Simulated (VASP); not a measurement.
# AlNi (Pm-3m) in VASP: further runs

Aim: see how the results for AlNi move with the level of theory and the settings. Levels: PBE0, HSE06. Tasks: single point.

Program: VASP 6.6.1. These are calculated values, not measurements. Logs are shortened: lines on timing, memory, paths and dates and some standing lists are left out, and cuts for length are marked.

## Step 1: The cell of the first run

The structure is cubic, space group Pm-3m (No. 221). Conventional cell: a = 2.919 Å, b = 2.919 Å, c = 2.919 Å, α = 90.00°, β = 90.00°, γ = 90.00°. Ni (site symmetry m-3m) has 8 Al at 2.53 Å and 6 Ni at 2.92 Å within 3.3 Å. Al (site symmetry m-3m) has 8 Ni at 2.53 Å and 6 Al at 2.92 Å within 3.3 Å.

## Step 2: Single point, PBE0, collinear spin, ferromagnetic start

Input file POSCAR:

```
AlNi
1.0
    2.9189122424      0.0000000000      0.0000000000
    0.0000000000      2.9189122424      0.0000000000
    0.0000000000      0.0000000000      2.9189122424
Ni Al
1 1
Direct
    0.5000000000      0.5000000000      0.5000000000
    0.0000000000      0.0000000000      0.0000000000
```

Input file INCAR.step1:

```
ALGO     = Normal         # electronic algorithm
EDIFF    = 1E-5           # SCF threshold, eV
ENCUT    = 520            # plane-wave cutoff, eV
GGA      = PE             # functional
ISIF     = 2              # what is computed and relaxed
ISMEAR   = -1             # smearing method
ISPIN    = 2              # spin polarisation
LASPH    = T              # aspherical terms in the spheres
LMAXMIX  = 4              # l up to which the mixer works
LORBIT   = 11             # projections on sites
LREAL    = F              # projectors in reciprocal space
LWAVE    = T              # write WAVECAR
MAGMOM   = 1 0            # initial moments
NBANDS   = 18             # bands
NELM     = 150            # most SCF steps
PREC     = Accurate       # precision mode
SIGMA    = 0.05           # smearing width, eV
```

Input file INCAR.step2:

```
AEXX     = 0.25           # exact-exchange fraction
ALGO     = Normal         # electronic algorithm
EDIFF    = 1E-7           # SCF threshold, eV
ENCUT    = 520            # plane-wave cutoff, eV
GGA      = PE             # functional
ISIF     = 2              # what is computed and relaxed
ISMEAR   = -1             # smearing method
ISPIN    = 2              # spin polarisation
ISTART   = 1            
LASPH    = T              # aspherical terms in the spheres
LCHARG   = T              # write CHGCAR
LELF     = T              # ELF
LHFCALC  = T              # exact exchange
LMAXMIX  = 4              # l up to which the mixer works
LORBIT   = 11             # projections on sites
LREAL    = F              # projectors in reciprocal space
LVHAR    = T            
LWAVE    = F              # write WAVECAR
MAGMOM   = 1 0            # initial moments
NBANDS   = 18             # bands
NELM     = 150            # most SCF steps
PREC     = Accurate       # precision mode
PRECFOCK = Normal       
SIGMA    = 0.05           # smearing width, eV
```

Input file KPOINTS:

```
k-points
0
Gamma
  6 6 6
```

Potentials or basis: VASP PAW PBE potentials, release 64 (Ni, Al).

Started as:

```console
> cat potpaw_PBE.64/Ni/POTCAR potpaw_PBE.64/Al/POTCAR > POTCAR
> cp INCAR.step1 INCAR
> mpirun -np 1 vasp_std > vasp.out
> cp INCAR.step2 INCAR
> mpirun -np 1 vasp_std > vasp.out
```

OUTCAR:

```text
AEXX = 0.25
   EDIFF = 1E-7
   ENCUT = 520
   GGA = PE
   ISIF = 2
   ISMEAR = -1
   ISPIN = 2
   ISTART = 1
   LASPH = T
   LHFCALC = T
   LORBIT = 11
   LREAL = F
   NELM = 150
   PREC = Accurate
   PRECFOCK = Normal

 ion  position               nearest neighbor table
   1  0.500  0.500  0.500-   2 2.53   2 2.53   2 2.53   2 2.53   2 2.53   2 2.53   2 2.53   2 2.53

   2  0.000  0.000  0.000-   1 2.53   1 2.53   1 2.53   1 2.53   1 2.53   1 2.53   1 2.53   1 2.53

  LATTYP: Found a simple cubic cell.
 ALAT       =     2.9189122424

  Lattice vectors:

 A1 = (   2.9189122424,   0.0000000000,   0.0000000000)
 A2 = (   0.0000000000,   2.9189122424,   0.0000000000)
 A3 = (   0.0000000000,   0.0000000000,   2.9189122424)

Analysis of symmetry for initial positions (statically):
=====================================================================
 Subroutine PRICEL returns:
 Original cell was already a primitive cell.

 Routine SETGRP: Setting up the symmetry group for a
 simple cubic supercell.

 Subroutine GETGRP returns: Found 48 space group operations
 (whereof 48 operations were pure point group operations)
 out of a pool of 48 trial point group operations.

The static configuration has the point symmetry O_h .

Analysis of symmetry for dynamics (positions and initial velocities):
=====================================================================
 Subroutine PRICEL returns:
 Original cell was already a primitive cell.

 Routine SETGRP: Setting up the symmetry group for a
 simple cubic supercell.

 Subroutine GETGRP returns: Found 48 space group operations
 (whereof 48 operations were pure point group operations)
 out of a pool of 48 trial point group operations.

The dynamic configuration has the point symmetry O_h .

Analysis of structural, dynamic, and magnetic symmetry:
=====================================================================
 Subroutine PRICEL returns:
 Original cell was already a primitive cell.

 Routine SETGRP: Setting up the symmetry group for a
 simple cubic supercell.

 Subroutine GETGRP returns: Found 48 space group operations
 (whereof 48 operations were pure point group operations)
 out of a pool of 48 trial point group operations.

The overall configuration has the point symmetry O_h .

 Subroutine INISYM returns: Found 48 space group operations
 (whereof 48 operations are pure point group operations),
 and found     1 'primitive' translations

----------------------------------------------------------------------------------------

                                     Primitive cell

  volume of cell :      24.8693

  direct lattice vectors                    reciprocal lattice vectors
     2.918912242  0.000000000  0.000000000     0.342593376  0.000000000  0.000000000
     0.000000000  2.918912242  0.000000000     0.000000000  0.342593376  0.000000000
     0.000000000  0.000000000  2.918912242     0.000000000  0.000000000  0.342593376

  length of vectors
     2.918912242  2.918912242  2.918912242     0.342593376  0.342593376  0.342593376

  position of ions in fractional coordinates (direct lattice)
     0.500000000  0.500000000  0.500000000
     0.000000000  0.000000000  0.000000000

  ion indices of the primitive-cell ions
   primitive index   ion index
                 1           1
                 2           2

----------------------------------------------------------------------------------------

 KPOINTS: k-points

Automatic generation of k-mesh.
 Grid dimensions read from file:
 generate k-points for:    6    6    6

 Generating k-lattice:

  Cartesian coordinates                     Fractional coordinates (reciprocal lattice)
     0.057098896  0.000000000  0.000000000     0.166666667  0.000000000  0.000000000
     0.000000000  0.057098896  0.000000000     0.000000000  0.166666667  0.000000000
     0.000000000  0.000000000  0.057098896     0.000000000  0.000000000  0.166666667

  Length of vectors
     0.057098896  0.057098896  0.057098896

  Shift w.r.t. Gamma in fractional coordinates (k-lattice)
     0.000000000  0.000000000  0.000000000

 Subroutine IBZKPT returns following result:
 ===========================================

 Found     20 irreducible k-points:

 Following reciprocal coordinates:
            Coordinates               Weight
  0.000000  0.000000  0.000000      1.000000
  0.166667  0.000000  0.000000      6.000000
  0.333333  0.000000  0.000000      6.000000
  0.500000  0.000000  0.000000      3.000000
  0.166667  0.166667  0.000000     12.000000
  0.333333  0.166667  0.000000     24.000000
[... 12 lines left out ...]
  0.500000  0.500000  0.333333      6.000000
  0.500000  0.500000  0.500000      1.000000
   k-points           NKPTS =     20   k-points in BZ     NKDIM =    216   number of bands    NBANDS=     18
   number of dos      NEDOS =    301   number of ions     NIONS =      2
   total plane-waves  NPLWV =  13824
   dimension x,y,z NGX =    24 NGY =   24 NGZ =   24
   dimension x,y,z NGXF=    48 NGYF=   48 NGZF=   48
   ions per type =               1   1
   NGX,Y,Z   is equivalent  to a cutoff of  13.67, 13.67, 13.67 a.u.
   NGXF,Y,Z  is equivalent  to a cutoff of  27.34, 27.34, 27.34 a.u.
 SYSTEM =  unknown system
   PREC   = accura    normal or accurate (medium, high low for compatibility)
   ISTART =      1    job   : 0-new  1-cont  2-samecut
   ICHARG =      0    charge: 1-file 2-atom 10-const
   ISPIN  =      2    spin polarized calculation?
   LNONCOLLINEAR =      F non collinear calculations
   LSORBIT =      F    spin-orbit coupling
   LASPH  =      T    aspherical Exc in radial PAW
   ENCUT  =  520.0 eV  38.22 Ry    6.18 a.u.   5.43  5.43  5.43*2*pi/ulx,y,z
   NELM   =    150;   NELMIN=  2; NELMDL=  0     # of ELM steps
   EDIFF  = 0.1E-06   stopping-criterion for ELM
   LREAL  =      F    real-space projection
   EDIFFG = 0.1E-05   stopping-criterion for IOM
   NSW    =      0    number of steps for IOM
   IBRION =     -1    ionic relax: 0-MD 1-quasi-New 2-CG
   NFREE  =      0    steps in history (QN), initial steepest desc. (CG)
   ISIF   =      2    stress and relaxation
   ISYM   =      3    0-nonsym 1-usesym 2-fastsym
   POTIM  = 0.5000    time-step for ionic-motion
   TEBEG  =    0.0;   TEEND  =   0.0 temperature during run
   PSTRESS=    0.0 pullay stress
   NELECT =      13.0000    total number of electrons
   NUPDOWN=      -1.0000    fix difference up-down
   EMIN   =  10.00;   EMAX   =-10.00  energy-range for DOS
   EFERMI =   0.00;   METHOD = LEGACY
   ISMEAR =    -1;   SIGMA  =   0.05  broadening in eV -4-tet -1-fermi 0-gaus
   EFERMI_NEDOS =   21; number of points for ismear=-14 and -15
   IALGO  =     38    algorithm
   IMIX   =      1    mixing-type and parameters
     AMIX     =   0.40;   BMIX     =  1.00
     AMIX_MAG =   1.60;   BMIX_MAG =  1.00
  volume/ion in A,a.u.               =      12.43        83.91
  Fermi-wavevector in a.u.,A,eV,Ry     =   1.318768  2.492109 23.662542  1.739148
  Thomas-Fermi vector in A             =   2.448714
   LORBIT       =     11    0 simple, 1 ext, 2 COOP (PROOUT), +10 PAW based schemes
   GGA     = PE    functional components
   LHFCALC =     T    Hartree Fock is set to
   PRECFOCK=normal    Normal, Fast or Accurate (Low or Medium for compatibility)
   ENCUT4O =  -1.0   cutoff for four orbital integrals eV
   NKREDX  =     1    reduce k-point grid by
   NKREDY  =     1    reduce k-point grid by
   NKREDZ  =     1    reduce k-point grid by
   AEXX    =    0.2500 exact exchange contribution
   HFSCREEN=    0.0000 screening length (either q_TF or 0.3 A-1)
   HFSCREENC=   0.0000 screening length for correlation (either q_TF or 0.3 A-1)
   ENCUTFOCK=  -1.0 apply spherical cutoff to Coloumb kernel
   IVDW    =     0    specifies the selected vdW correction
   LEPSILON=     F    determine dielectric tensor
   LRPA    =     F    only Hartree local field effects (RPA)
 spin polarized calculation
  energy-cutoff  :      520.00
  volume of cell :       24.87
 maximum number of plane-waves:       691
 NGX is ok and might be reduce to    24

 number of electron      13.0000004 magnetization       0.1043621

 Free energy of the ion-electron system (eV)
  ---------------------------------------------------
  ext. energy  EPLUGINS =         0.00000000
  ---------------------------------------------------
  free energy    TOTEN  =       -12.74811395 eV

  energy without entropy =      -12.74631854  energy(sigma->0) =      -12.74721624

 E-fermi :   9.4742     XC(G=0):  -9.2801

 val. band max:        8.9484927482   @ k =   0.3333   0.3333   0.0000
 cond. band min:       9.6024864543   @ k =   0.3333   0.1667   0.0000
 fundamental gap:      0.6539937061
 Fermi energy:         9.4741558897

 spin component 1

 k-point     1 :       0.0000    0.0000    0.0000
  band No.  band energies     occupation
      1      -3.3229      1.00000
      2       4.6781      1.00000
      3       4.6781      1.00000
      4       6.5294      1.00000
      5       6.5294      1.00000
      6       6.5294      1.00000
[... 10 lines left out ...]
     17      33.8899      0.00000
     18      33.8899      0.00000
[... 381 lines left out ...]
      1       3.8940      1.00000
      2       3.8940      1.00000
      3       3.8940      1.00000
      4       7.0496      1.00000
      5       7.0496      1.00000
      6      12.1283      0.00000
[... 10 lines left out ...]
     17      42.0313      0.00000
     18      42.0313      0.00000
 Fermi energy:         9.4741558897

 spin component 2

 k-point     1 :       0.0000    0.0000    0.0000
  band No.  band energies     occupation
      1      -3.2965      1.00000
      2       4.9680      1.00000
      3       4.9680      1.00000
      4       6.6002      1.00000
      5       6.6002      1.00000
      6       6.6002      1.00000
[... 10 lines left out ...]
     17      33.8898      0.00000
     18      33.8898      0.00000
[... 382 lines left out ...]
      2       3.9441      1.00000
      3       3.9441      1.00000
      4       7.4479      1.00000
      5       7.4479      1.00000
      6      12.1177      0.00000
[... 10 lines left out ...]
     17      42.0396      0.00000
     18      42.0396      0.00000

------------------------ aborting loop because EDIFF is reached ----------------------------------------

  FORCE on cell =-STRESS in cart. coord.  units (eV):
  Direction    XX          YY          ZZ          XY          YZ          ZX
  --------------------------------------------------------------------------------------
  -------------------------------------------------------------------------------------
  Total       -1.3243820     -1.3243820     -1.3243820     -0.0000000      0.0000000     -0.0000000
  in kB      -85.3219448    -85.3219448    -85.3219448     -0.0000000      0.0000000     -0.0000000
  external PRESSURE =     -85.3219448 kB  Pullay stress =       0.0000000 kB

 VOLUME and BASIS-vectors are now :
 -----------------------------------------------------------------------------
  energy-cutoff  :      520.00
  volume of cell :       24.87
      direct lattice vectors                 reciprocal lattice vectors
     2.918912242  0.000000000  0.000000000     0.342593376  0.000000000  0.000000000
     0.000000000  2.918912242  0.000000000     0.000000000  0.342593376  0.000000000
     0.000000000  0.000000000  2.918912242     0.000000000  0.000000000  0.342593376

 POSITION                                       TOTAL-FORCE (eV/Angst)
 -----------------------------------------------------------------------------------
      1.45946      1.45946      1.45946         0.000000      0.000000      0.000000
      0.00000      0.00000      0.00000         0.000000      0.000000      0.000000
 -----------------------------------------------------------------------------------
    total drift:                                0.000000      0.000000      0.000000

  FREE ENERGIE OF THE ION-ELECTRON SYSTEM (eV)
  ---------------------------------------------------
  free  energy   TOTEN  =       -12.7481139483 eV

  energy  without entropy=      -12.7463185366  energy(sigma->0) =      -12.74721624

 total charge

# of ion       s       p       d       tot
------------------------------------------
    1        0.437   0.472   8.582   9.490
    2        0.440   0.406   0.000   0.845
--------------------------------------------------
tot          0.876   0.877   8.582  10.335

 magnetization (x)

# of ion       s       p       d       tot
------------------------------------------
    1        0.005   0.002   0.084   0.091
    2        0.003   0.006   0.000   0.009
--------------------------------------------------
tot          0.008   0.007   0.084   0.100
```

It took 76 min on 1 thread of Intel Xeon Platinum 8259CL at 2.50GHz (Skylake/Cascade Lake), shared host; peak memory 0.17 GiB.

Results:

| Item | Value |
| --- | --- |
| Free energy | -12.7481 eV |
| Pressure | -8.5 GPa |
| Net moment | 0.10 μB per cell |
| Site moments | Ni +0.09; Al +0.01 μB |
| Valence electrons inside the program's atomic spheres | Ni 9.49; Al 0.84 |

Caveat: the cell stands under tension; the PAW data sets were made with another functional, which shifts forces and pressure a little.

## Step 3: Single point, HSE06, collinear spin, ferromagnetic start

This run uses another cell than the first one, of 11.24 Å³/atom.

Input file POSCAR:

```
AlNi
1.0
    2.8221875792      0.0000000000      0.0000000000
    0.0000000000      2.8221875792      0.0000000000
    0.0000000000      0.0000000000      2.8221875792
Ni Al
1 1
Direct
    0.5000000000      0.5000000000      0.5000000000
    0.0000000000      0.0000000000      0.0000000000
```

Input file INCAR.step1:

```
PREC     = Accurate       # precision mode
ENCUT    = 520            # plane-wave cutoff, eV
EDIFF    = 1E-5           # SCF threshold, eV
ISMEAR   = -1             # smearing method
SIGMA    = 0.05           # smearing width, eV
LREAL    = False          # projectors in reciprocal space
LASPH    = True           # aspherical terms in the spheres
NELM     = 150            # most SCF steps
ALGO     = Normal         # electronic algorithm
ISIF     = 2              # what is computed and relaxed
LWAVE    = True           # write WAVECAR
LCHARG   = False          # write CHGCAR
ISPIN    = 2              # spin polarisation
MAGMOM   = 1 0            # initial moments
LORBIT   = 11             # projections on sites
LMAXMIX  = 4              # l up to which the mixer works
NBANDS   = 18             # bands
GGA      = PE             # functional
```

Input file INCAR.step2:

```
PREC     = Accurate       # precision mode
ENCUT    = 520            # plane-wave cutoff, eV
EDIFF    = 1E-7           # SCF threshold, eV
ISMEAR   = -1             # smearing method
SIGMA    = 0.05           # smearing width, eV
LREAL    = False          # projectors in reciprocal space
LASPH    = True           # aspherical terms in the spheres
NELM     = 150            # most SCF steps
ALGO     = Normal         # electronic algorithm
ISIF     = 2              # what is computed and relaxed
LWAVE    = False          # write WAVECAR
LCHARG   = False          # write CHGCAR
ISPIN    = 2              # spin polarisation
MAGMOM   = 1 0            # initial moments
LORBIT   = 11             # projections on sites
LMAXMIX  = 4              # l up to which the mixer works
GGA      = PE             # functional
LHFCALC  = True           # exact exchange
HFSCREEN = 0.2079         # screening, 1/A
PRECFOCK = Normal       
NBANDS   = 18             # bands
ISTART   = 1
```

Input file KPOINTS:

```
Automatic mesh
0
Gamma
  6 6 6
```

Potentials or basis: VASP PAW PBE potentials, release 64 (Ni, Al).

Started as:

```console
> cat potpaw_PBE.64/Ni/POTCAR potpaw_PBE.64/Al/POTCAR > POTCAR
> cp INCAR.step1 INCAR
> mpirun -np 1 vasp_std > vasp.out
> cp INCAR.step2 INCAR
> mpirun -np 1 vasp_std > vasp.out
```

It took 1.8 h on 1 thread of Oxide Virtual Turin-like, shared host; peak memory 0.24 GiB.

The run converged. Its results:

| Quantity | Value |
| --- | --- |
| Free energy | -11.8478 eV |
| Pressure | 8.9 GPa |
| Net moment | 0.10 μB per cell |
| Site moments | Ni +0.09; Al +0.01 μB |
| Valence electrons inside the program's atomic spheres | Ni 9.67; Al 0.90 |

Levels at points of the mesh, in eV from the Fermi level:
Spin up:
| k point | band 4 | band 5 | band 6 | band 7 | band 8 | band 9 | band 10 | band 11 |
| --- | --- | --- | --- | --- | --- | --- | --- | --- |
| (0.00, 0.00, 0.00) | -2.66 | -2.66 | -2.66 | 6.53 | 6.53 | 6.53 | 9.22 | 9.22 |
| (0.50, 0.00, 0.00) | -3.50 | -3.50 | -2.56 | -1.43 | 9.18 | 11.46 | 11.46 | 12.64 |
| (0.50, 0.50, 0.00) | -3.48 | -3.31 | -3.31 | -2.09 | 2.04 | 3.16 | 14.06 | 17.01 |
| (0.50, 0.50, 0.50) | -2.03 | -2.03 | 2.35 | 2.35 | 2.35 | 4.89 | 5.29 | 5.29 |
Spin down:
```csv
k point,band 4,band 5,band 6,band 7,band 8,band 9
"(0.00, 0.00, 0.00)",-2.59,-2.59,-2.59,6.57,6.57,6.57
"(0.50, 0.00, 0.00)",-3.44,-3.44,-2.50,-0.98,9.21,11.49
"(0.50, 0.50, 0.00)",-3.46,-3.25,-3.25,-1.69,2.22,3.22
"(0.50, 0.50, 0.50)",-1.65,-1.65,2.35,2.35,2.35,4.93
```

Caveat: the k points lie up to 0.37 Å⁻¹ apart; the PAW data sets were made with another functional, which shifts forces and pressure a little.
